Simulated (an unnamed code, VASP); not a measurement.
**Two plane-wave programs on Os3Au**

```
Os Au
1.0
     3.33489    0.00000    0.00000
     0.00000    3.33489    0.00000
     0.00000    0.00000    5.62666
Os Au
3 1
Direct
  0.00000 0.00000 0.22397
  0.00000 0.00000 0.77603
  0.50000 0.50000 0.00000
  0.50000 0.50000 0.50000
```

Alike in both runs: functional PBE; k mesh 5 × 5 × 5; occupations gaussian, width 0.2 eV; no spin polarisation.

The unnamed code relaxed the structure, and its values are those at the end. VASP's run is a single point on that final structure, the one shown.

|  | VASP | unnamed code |
| --- | --- | --- |
| version | VASP 6.6.1 | unnamed code |
| potentials or method | VASP PAW PBE potentials, release 64 (Os, Au) | scalar-relativistic, plane waves, PAW |
| plane-wave cutoff (eV) | 600 | 420 |
| valence electrons in the cell | 35 | 67 |

|  | VASP | unnamed code | unnamed code less VASP |
| --- | --- | --- | --- |
| gap on the k mesh at the Fermi level (eV) | none | none | - |
| pressure (GPa) | 0.1 | 0.2 | +0.09 |
| rms of the force components (eV/Å) | 0.014 | 0.002 | -0.0122 |

A gap of «none» marks a metal or a gap that the smearing closes. VASP's potentials hold 35 valence electrons a cell and the unnamed code's 67, so a difference there can come from the potentials and not from the codes.

The k mesh is coarse, so the values compare programs but aren't converged. Neither program's run includes spin-orbit coupling.

How long it took:

|  | unnamed code | VASP |
| --- | --- | --- |
| wall time | 37 s | not given |
| run on | 1 thread | 1 core |
| processor | Arm Neoverse V2 | Intel Xeon 8259CL |
| launch command | `dft run input.yaml --threads 1 --pin off --max-ram 2560MiB --backend cpu --events-out ev --progress --plain --runs-dir out` | `mpirun -np 1 vasp_std > vasp.out` |

Each time is that of a single run on a shared host, so it is rough. The unnamed code's time covers its whole relaxation, of 13 steps. The unnamed code was a development build. These times show the scale of the cost.
